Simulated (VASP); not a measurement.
The system is KCl.

```
CELL_PARAMETERS angstrom
0.00000 3.14485 3.14485
3.04547 0.00000 3.14485
3.04547 3.14485 0.00000
ATOMIC_POSITIONS crystal
K 0.00000 0.00000 0.00000
Cl 0.50000 0.50000 0.50000
```

This cell differs from its parent crystal: uniaxial x strain -3.2%.

Base run:

| Quantity | Value |
| --- | --- |
| Program | VASP 6.6.1 |
| Functional | PBE |
| Potentials or basis | VASP PAW PBE potentials, release 64 (K_sv, Cl) |
| Cutoff | 520 eV |
| k mesh | 8 × 8 × 8 |
| Occupations | fermi-dirac, width 0.02 eV |
| Spin | no spin polarisation |

Its results: band gap on the k mesh 5.28 eV; pressure 1.6 GPa.

Task: The run is repeated on the same cell with these changes: functional from PBE to r2SCAN; occupations from fermi-dirac, width 0.02 eV to gaussian, width 0.01 eV. What comes out?

Result: Band gap on the k mesh 5.92 eV; pressure 0.7 GPa.

Caveats: the PAW data sets were made with another functional, which shifts forces and pressure a little (at least some runs).

A k mesh can miss the band edges.

Wall time of the runs with 2 atoms in the input: PBE single point, 29 s; r2SCAN single point, 2.3 min. They ran on one MPI rank of Intel Xeon Platinum 8559C (Emerald Rapids). Launch command: `mpirun -np 1 vasp_std > vasp.out`. This isn't a like-for-like benchmark. The hosts were shared, so the times are rough.
